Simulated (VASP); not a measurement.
# ZnSe (F-43m) in VASP: vibrations by perturbation theory with LDA

Aim: the vibrations by perturbation theory of ZnSe with LDA.

Everything below comes from runs of VASP 6.6.1. Logs are shortened: lines on timing, memory, paths and dates and some standing lists are left out, and cuts for length are marked.

## Step 1: The cell of the first run

Symmetry: F-43m, No. 216, cubic system. The conventional cell has a = 5.568 Å, b = 5.568 Å, c = 5.568 Å, α = 90.00°, β = 90.00°, γ = 90.00°. Within 3.2 Å of Zn (site symmetry -43m) lie 4 Se at 2.41 Å. Within 3.2 Å of Se (site symmetry -43m) lie 4 Zn at 2.41 Å.

## Step 2: Vibrations by perturbation theory, LDA

The input, INCAR:

```
ALGO     = Normal         # electronic algorithm
EDIFF    = 1E-8           # SCF threshold, eV
ENCUT    = 500            # plane-wave cutoff, eV
GGA      = CA             # functional
GGA_COMPAT= F            
IBRION   = 8              # ionic algorithm
ISIF     = 2              # what is computed and relaxed
ISMEAR   = 0              # smearing method
LASPH    = T              # aspherical terms in the spheres
LCHARG   = F              # write CHGCAR
LEPSILON = T              # dielectric tensor by DFPT
LREAL    = F              # projectors in reciprocal space
LWAVE    = F              # write WAVECAR
NBANDS   = 16             # bands
NELM     = 120            # most SCF steps
NSW      = 1              # ionic steps
PREC     = Accurate       # precision mode
SIGMA    = 0.01           # smearing width, eV
```

The input, KPOINTS:

```
k-points
0
Gamma
  8 8 8
```

The input, POSCAR:

```
ZnSe
1.0
    0.0000000000      2.7837680091      2.7837680091
    2.7837680091      0.0000000000      2.7837680091
    2.7837680091      2.7837680091      0.0000000000
Zn Se
1 1
Direct
    0.0000000000      0.0000000000      0.0000000000
    0.2500000000      0.2500000000      0.2500000000
```

Potentials or basis: VASP PAW LDA potentials, release 64 (Zn, Se).

Command:

```sh
$ cat potpaw_LDA.64/Zn/POTCAR potpaw_LDA.64/Se/POTCAR > POTCAR
$ mpirun -np 1 vasp_std > vasp.out
```

OUTCAR:

```text
EDIFF = 1E-8
   ENCUT = 500
   GGA = CA
   IBRION = 8
   ISIF = 2
   ISMEAR = 0
   LASPH = T
   LEPSILON = T
   LREAL = F
   NELM = 120
   NSW = 1
   PREC = Accurate

 ion  position               nearest neighbor table
   1  0.000  0.000  0.000-   2 2.41   2 2.41   2 2.41   2 2.41
   2  0.250  0.250  0.250-   1 2.41   1 2.41   1 2.41   1 2.41

  LATTYP: Found a face centered cubic cell.
 ALAT       =     5.5675360182

  Lattice vectors:

 A1 = (   0.0000000000,   2.7837680091,   2.7837680091)
 A2 = (   2.7837680091,   0.0000000000,   2.7837680091)
 A3 = (   2.7837680091,   2.7837680091,   0.0000000000)

Analysis of symmetry for initial positions (statically):
=====================================================================
 Subroutine PRICEL returns:
 Original cell was already a primitive cell.

 Routine SETGRP: Setting up the symmetry group for a
 face centered cubic supercell.

 Subroutine GETGRP returns: Found 24 space group operations
 (whereof 24 operations were pure point group operations)
 out of a pool of 48 trial point group operations.

The static configuration has the point symmetry T_d .

Analysis of symmetry for dynamics (positions and initial velocities):
=====================================================================
 Subroutine PRICEL returns:
 Original cell was already a primitive cell.

 Routine SETGRP: Setting up the symmetry group for a
 face centered cubic supercell.

 Subroutine GETGRP returns: Found 24 space group operations
 (whereof 24 operations were pure point group operations)
 out of a pool of 48 trial point group operations.

The dynamic configuration has the point symmetry T_d .

 Subroutine INISYM returns: Found 24 space group operations
 (whereof 24 operations are pure point group operations),
 and found     1 'primitive' translations

----------------------------------------------------------------------------------------

                                     Primitive cell

  volume of cell :      43.1449

  direct lattice vectors                    reciprocal lattice vectors
     0.000000000  2.783768009  2.783768009    -0.179612668  0.179612668  0.179612668
     2.783768009  0.000000000  2.783768009     0.179612668 -0.179612668  0.179612668
     2.783768009  2.783768009  0.000000000     0.179612668  0.179612668 -0.179612668

  length of vectors
     3.936842473  3.936842473  3.936842473     0.311098267  0.311098267  0.311098267

  position of ions in fractional coordinates (direct lattice)
     0.000000000  0.000000000  0.000000000
     0.250000000  0.250000000  0.250000000

  ion indices of the primitive-cell ions
   primitive index   ion index
                 1           1
                 2           2

----------------------------------------------------------------------------------------

 KPOINTS: k-points

Automatic generation of k-mesh.
 Grid dimensions read from file:
 generate k-points for:    8    8    8

 Generating k-lattice:

  Cartesian coordinates                     Fractional coordinates (reciprocal lattice)
    -0.022451584  0.022451584  0.022451584     0.125000000  0.000000000  0.000000000
     0.022451584 -0.022451584  0.022451584     0.000000000  0.125000000  0.000000000
     0.022451584  0.022451584 -0.022451584     0.000000000  0.000000000  0.125000000

  Length of vectors
     0.038887283  0.038887283  0.038887283

  Shift w.r.t. Gamma in fractional coordinates (k-lattice)
     0.000000000  0.000000000  0.000000000

[... 573 lines left out ...]
     2.783768009  2.783768009  0.000000000     0.179612668  0.179612668 -0.179612668

 POSITION                                       TOTAL-FORCE (eV/Angst)
 -----------------------------------------------------------------------------------
      0.00000      0.00000      0.00000        -0.000000     -0.000000     -0.000000
      1.39188      1.39188      1.39188         0.000000      0.000000      0.000000
 -----------------------------------------------------------------------------------
    total drift:                               -0.000000     -0.000000      0.000000

  FREE ENERGIE OF THE ION-ELECTRON SYSTEM (eV)
  ---------------------------------------------------
  free  energy   TOTEN  =        -7.3716684371 eV

  energy  without entropy=       -7.3716684371  energy(sigma->0) =       -7.37166844

 HEAD OF MICROSCOPIC STATIC DIELECTRIC TENSOR (INDEPENDENT PARTICLE, excluding Hartree and local field effects)
 ------------------------------------------------------
           8.585303    -0.000000     0.000000
           0.000000     8.585303    -0.000000
          -0.000000     0.000000     8.585303
 ------------------------------------------------------

 Free energy of the ion-electron system (eV)
  ---------------------------------------------------
  ---------------------------------------------------
  free energy    TOTEN  =        -0.88865639 eV

  energy without entropy =       -0.88865639

------------------------ aborting loop because EDIFF is reached ----------------------------------------

--------------------------------------- Ionic step        2  -------------------------------------------

------------------------ aborting loop because EDIFF is reached ----------------------------------------

--------------------------------------- Ionic step        3  -------------------------------------------

------------------------ aborting loop because EDIFF is reached ----------------------------------------

 PIEZOELECTRIC TENSOR FIELD DIRECTION 3  (e Angst)
 -----------------------------------------------------------------------------
    -0.00023 -1.86918  0.00000           (  0.00000  0.03355  0.00000)
    -1.86918 -0.00023  0.00000           (  0.03355  0.00000  0.00000)
     0.00000  0.00000 -0.00119           (  0.00000  0.00000 -0.00000)

 PIEZOELECTRIC TENSOR FIELD DIRECTION 3  (C/m^2)
 -----------------------------------------------------------------------------
    -0.00008 -0.69412  0.00000
    -0.69412 -0.00008  0.00000
     0.00000  0.00000 -0.00044

--------------------------------------- Ionic step        4  -------------------------------------------

------------------------ aborting loop because EDIFF is reached ----------------------------------------

[... ionic steps 5 to 6 ...]

--------------------------------------- Ionic step        7  -------------------------------------------

 Free energy of the ion-electron system (eV)
  ---------------------------------------------------
  ---------------------------------------------------
  free energy    TOTEN  =        -0.08237815 eV

  energy without entropy =       -0.08237815

------------------------ aborting loop because EDIFF is reached ----------------------------------------

 INTERNAL STRAIN TENSOR  FOR ION    2  DIRECTION 1   (eV/Angst):
 -----------------------------------------------------------------------------
     0.00809  0.00000  0.00000
     0.00000  0.00202 -6.29081
     0.00000 -6.29081  0.00202

 MACROSCOPIC STATIC DIELECTRIC TENSOR (including local field effects in DFT)
 ------------------------------------------------------
           8.071777     0.000000     0.000000
          -0.000000     8.071777     0.000000
          -0.000000    -0.000000     8.071777
 ------------------------------------------------------

 PIEZOELECTRIC TENSOR (including local field effects)  for field in x, y, z        (e  Angst)
          XX          YY          ZZ          XY          YZ          ZX
  --------------------------------------------------------------------------------
  x    -0.00000    -0.00000    -0.00000     0.00000    -1.88586    -0.00000
  y     0.00000     0.00000    -0.00000    -0.00000     0.00000    -1.88586
  z    -0.00000     0.00000     0.00000    -1.88586    -0.00000     0.00000

 PIEZOELECTRIC TENSOR (including local field effects)  for field in x, y, z        (C/m^2)
          XX          YY          ZZ          XY          YZ          ZX
  --------------------------------------------------------------------------------
  x    -0.00000    -0.00000    -0.00000     0.00000    -0.70031    -0.00000
  y     0.00000     0.00000    -0.00000    -0.00000     0.00000    -0.70031
  z    -0.00000     0.00000     0.00000    -0.70031    -0.00000     0.00000

 BORN EFFECTIVE CHARGES (including local field effects) (in |e|, cummulative output)
 ---------------------------------------------------------------------------------
 ion    1
    1     2.00477     0.00000     0.00000
    2     0.00000     2.00477     0.00000
    3     0.00000     0.00000     2.00477
 ion    2
    1    -2.00477    -0.00000    -0.00000
    2    -0.00000    -2.00477    -0.00000
    3    -0.00000    -0.00000    -2.00477

 INTERNAL STRAIN TENSOR FOR ION    2 for displacements in x,y,z  (eV/Angst):
          X           Y           Z          XY          YZ          ZX
  --------------------------------------------------------------------------------
  x     0.00000     0.00000     0.00000     0.00000    -6.29081     0.00000
  y     0.00000     0.00000     0.00000     0.00000     0.00000    -6.29081
  z     0.00000     0.00000     0.00000    -6.29081     0.00000     0.00000

 SECOND DERIVATIVES (NOT SYMMETRIZED)
 ------------------------------------
               1X          1Y          1Z          2X          2Y          2Z
  1X    -6.297082    0.000000    0.000000    6.297082    0.000000    0.000000
  1Y     0.000000   -6.297082    0.000000    0.000000    6.297082    0.000000
  1Z     0.000000    0.000000   -6.297082    0.000000    0.000000    6.297082
  2X     6.377576    0.000000    0.000000   -6.377576    0.000000    0.000000
  2Y     0.000000    6.377576    0.000000    0.000000   -6.377576    0.000000
  2Z     0.000000    0.000000    6.377576    0.000000    0.000000   -6.377576

 Eigenvectors and eigenvalues of the dynamical matrix
 ----------------------------------------------------

   1 f  =    6.578479 THz    41.333803 2PiTHz  219.434440 cm-1    27.206391 meV
             X         Y         Z           dx          dy          dz
      0.000000  0.000000  0.000000     0.737464   -0.000000    0.000000
      1.391884  1.391884  1.391884    -0.675386   -0.000000    0.000000
[... 21 lines left out ...]
   6 f/i=    0.020809 THz     0.130747 2PiTHz    0.694116 cm-1     0.086059 meV
             X         Y         Z           dx          dy          dz
      0.000000  0.000000  0.000000    -0.031717   -0.509219    0.442534
      1.391884  1.391884  1.391884    -0.034632   -0.556024    0.483210

--------------------------------------------------------------------------------------------------------

 MACROSCOPIC STATIC DIELECTRIC TENSOR IONIC CONTRIBUTION
 ------------------------------------------------------
           2.659808     0.000000     0.000000
           0.000000     2.659808     0.000000
           0.000000     0.000000     2.659808
 ------------------------------------------------------

 ELASTIC MODULI CONTR FROM IONIC RELAXATION (kBar)
 Direction    XX          YY          ZZ          XY          YZ          ZX
 --------------------------------------------------------------------------------
 XX          -0.0000     -0.0000     -0.0000      0.0000      0.0000      0.0000
 YY          -0.0000     -0.0000     -0.0000      0.0000      0.0000      0.0000
 ZZ          -0.0000     -0.0000     -0.0000      0.0000      0.0000      0.0000
 XY           0.0000      0.0000      0.0000   -231.9870      0.0000      0.0000
 YZ           0.0000      0.0000      0.0000      0.0000   -231.9870      0.0000
 ZX           0.0000      0.0000      0.0000      0.0000      0.0000   -231.9870
 --------------------------------------------------------------------------------

 PIEZOELECTRIC TENSOR IONIC CONTR  for field in x, y, z        (C/m^2)
          XX          YY          ZZ          XY          YZ          ZX
  --------------------------------------------------------------------------------
  x    -0.00000    -0.00000    -0.00000     0.00000     0.73914     0.00000
  y    -0.00000    -0.00000    -0.00000     0.00000     0.00000     0.73914
  z    -0.00000    -0.00000    -0.00000     0.73914     0.00000     0.00000
```

Wall time 5.1 min (1 thread of Intel Xeon 8481C, shared host); peak memory 0.29 GiB.

What came out:

| Property | Result |
| --- | --- |
| Electronic dielectric tensor (diagonal) | 8.07 |
| Born charges (mean of the diagonal) | Zn +2.00; Se -2.00 e |
| Highest phonon frequency at Γ, LO-TO splitting left out | 219 cm⁻¹ |

Phonon frequencies in cm⁻¹ (negative: imaginary):
| q point | frequencies |
| --- | --- |
| (0.000, 0.000, 0.000) | -1 -1 -1 219 219 219 |

Electronic dielectric tensor:
```
8.07 0.00 0.00
0.00 8.07 0.00
0.00 0.00 8.07
```

Born effective charge tensors (e):
atom 1, Zn
```
2.00 0.00 0.00
0.00 2.00 0.00
0.00 0.00 2.00
```
atom 2, Se
```
-2.00  0.00  0.00
 0.00 -2.00  0.00
 0.00  0.00 -2.00
```
